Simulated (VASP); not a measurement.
A run of VASP 6.6.1:

INCAR

```
SYSTEM = TaSi
PREC = Accurate
ENCUT = 500
EDIFF = 1E-7
ISMEAR = -1
SIGMA = 0.05
LREAL = .False.
LASPH = .True.
NELM = 120
ALGO = Normal
ISIF = 3
LWAVE = .False.
LCHARG = .False.
GGA = PE
IBRION = 2
NSW = 60
EDIFFG = -0.005
GGA_COMPAT = .False.
NELMIN = 4
```

The input KPOINTS:

```
Automatic mesh
0
Gamma
  13 13 13
  0 0 0
```

File POSCAR:

```
TaSi
1.0
    0.0000000000      2.5705160848      2.5705160848
    2.5705160848      0.0000000000      2.5705160848
    2.5705160848      2.5705160848      0.0000000000
Ta Si
1 1
Direct
    0.0000000000      0.0000000000      0.0000000000
    0.5000000000      0.5000000000      0.5000000000
```

Potentials or basis: VASP PAW PBE potentials, release 64 (Ta_pv, Si).

Run with:

```bash
$ cat potpaw_PBE.64/Ta_pv/POTCAR potpaw_PBE.64/Si/POTCAR > POTCAR
$ mpirun -np 1 vasp_std > vasp.out
```

Hardware: 1 thread of Intel Xeon 8481C (shared host).

Question: Estimate the wall time of this run.

Answer: Run time: 80 s on 1 thread of Intel Xeon 8481C, with other jobs on the host, peak memory 0.19 GiB. Counts: scf iterations 30, k points 84, ion steps 3.
